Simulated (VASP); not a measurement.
SiRu (rocksalt type):

```
CELL_PARAMETERS angstrom
0.00000 2.39348 2.39348
2.39348 0.00000 2.39348
2.39348 2.39348 0.00000
ATOMIC_POSITIONS crystal
Ru 0.00000 0.00000 0.00000
Si 0.50000 0.50000 0.50000
```

Base run:

| Property | Result |
| --- | --- |
| Program | VASP 6.6.1 |
| Functional | PBE |
| Potentials or basis | VASP PAW PBE potentials, release 64 (Ru_pv, Si) |
| Cutoff | 500 eV |
| k mesh | 12 × 12 × 12 |
| Occupations | fermi-dirac, width 0.08 eV |
| Spin | no spin polarisation |

Its results: band gap on the k mesh zero (bands 9 and 10 overlap by 0.34 eV); pressure 13.2 GPa.

Task: The run is repeated on the same cell with these changes: cutoff from 500 eV to 400 eV; further incar settings from ALGO = Normal; EDIFF = 1e-06; NBANDS = 16 to ALGO = Normal; EDIFF = 1e-08; NBANDS = 16. What comes out?

Result: Band gap on the k mesh zero (bands 9 and 10 overlap by 0.34 eV); pressure 12.7 GPa.

Caveats: the cell stands under pressure.

Of two timed runs behind this (inputs of 2 atoms), the shorter took 18 s of wall time and the longer 25 s, on one MPI rank of AMD EPYC 7R13 (Zen 3). Of these: PBE single point, 25 s. Launch command: `mpirun -np 1 vasp_std > vasp.out`. The hosts were shared with other jobs, which can slow a run.
